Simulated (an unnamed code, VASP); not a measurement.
**TaSi2 in VASP and in the unnamed code**

```xyz
9
Lattice="4.8051 0.0000 0.0000 -2.4026 4.1613 0.0000 0.0000 0.0000 6.5989" Properties=species:S:1:pos:R:3 pbc="T T T"
Ta    2.4026    0.0000    3.2994
Ta    1.2013    2.0807    5.4991
Ta   -1.2013    2.0807    1.0998
Si    0.0000    1.4226    3.2994
Si    3.6597    0.6613    5.4991
Si    1.2571    3.5000    1.0998
Si    2.4026    2.8387    3.2994
Si   -1.2571    3.5000    5.4991
Si    1.1454    0.6613    1.0998
```

Alike in both runs: task single point; functional PBE; k mesh 9 × 9 × 6; occupations gaussian, width 0.15 eV; no spin polarisation.

|  | VASP | unnamed code |
| --- | --- | --- |
| version | VASP 6.6.1 | unnamed code |
| potentials or method | VASP PAW PBE potentials, release 64 (Ta_pv, Si) | scalar-relativistic, plane waves, PAW |
| plane-wave cutoff (eV) | 520 | 420 |
| valence electrons in the cell | 57 | 63 |

```csv
,VASP,unnamed code,unnamed code less VASP
gap on the k mesh at the Fermi level (eV),none,none,-
pressure (GPa),0.3,0.2,-0.09
"traceless stress, the component that is largest in VASP (GPa)",0.32,0.31,-0.012
rms of the force components (eV/Å),0.173,0.172,-0.0011
```

Atom by atom the forces differ by 0.002 eV/Å (rms over components). A gap of «none» marks a metal or a gap that the smearing closes. VASP's potentials hold 57 valence electrons a cell and the unnamed code's 63, so a difference there can come from the potentials and not from the codes.

Spin-orbit coupling is off throughout.
